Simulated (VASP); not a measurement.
Set up this calculation in VASP 6.6.1, as the native input.

| Quantity | Value |
| --- | --- |
| Task | single point |
| Functional | PBEsol |
| Potentials or basis | VASP PAW PBE potentials, release 64 (Li_sv) |
| Cutoff | 750 eV |
| k mesh | 20 × 20 × 20 |
| Occupations | gaussian, width 0.15 eV |
| Spin | no spin polarisation |
| Dipole correction | no |
| Further INCAR settings | ALGO = Normal; EDIFF = 1e-06; NBANDS = 8 |

The structure of Li lies in POSCAR:

```
Li
1.0
   -1.8200000000      1.8200000000      1.8900000000
    1.8200000000     -1.8200000000      1.8900000000
    1.8200000000      1.8200000000     -1.8900000000
Li
1
Direct
    0.0000000000      0.0000000000      0.0000000000
```

This cell differs from its parent crystal: strain +0.040 along x and y, +0.080 along z.

These files were run (other wordings do the same):

INCAR

```
SYSTEM = Li
PREC = Accurate ; ENCUT = 750
EDIFF = 1E-6 ; ISMEAR = 0
SIGMA = 0.15 ; LREAL = .FALSE.
LASPH = .TRUE. ; NELM = 120
ALGO = Normal ; ISIF = 2
LWAVE = .FALSE. ; LCHARG = .FALSE.
GGA = PS ; NBANDS = 8
GGA_COMPAT = .FALSE.
```

KPOINTS

```
regular mesh
0
G
  20 20 20
  0 0 0
```

Potentials or basis: VASP PAW PBE potentials, release 64 (Li_sv).

Command:

```console
$ cat potpaw_PBE.64/Li_sv/POTCAR > POTCAR
$ mpirun -np 1 vasp_std > vasp.out
```

Results of the run:

| Item | Value |
| --- | --- |
| Pressure | -2.1 GPa |
| Band gap on the k mesh | zero (an odd number of electrons rules out a gap without spin polarisation) |

Caveat: the cell differs from its parent crystal (strain +0.040 along x and y, +0.080 along z); the PAW data sets were made with another functional, which shifts forces and pressure a little.

It took 2.7 min on 1 thread of Intel(R) Xeon(R) Processor (Emerald Rapids), on a shared host, peak memory 0.29 GiB.
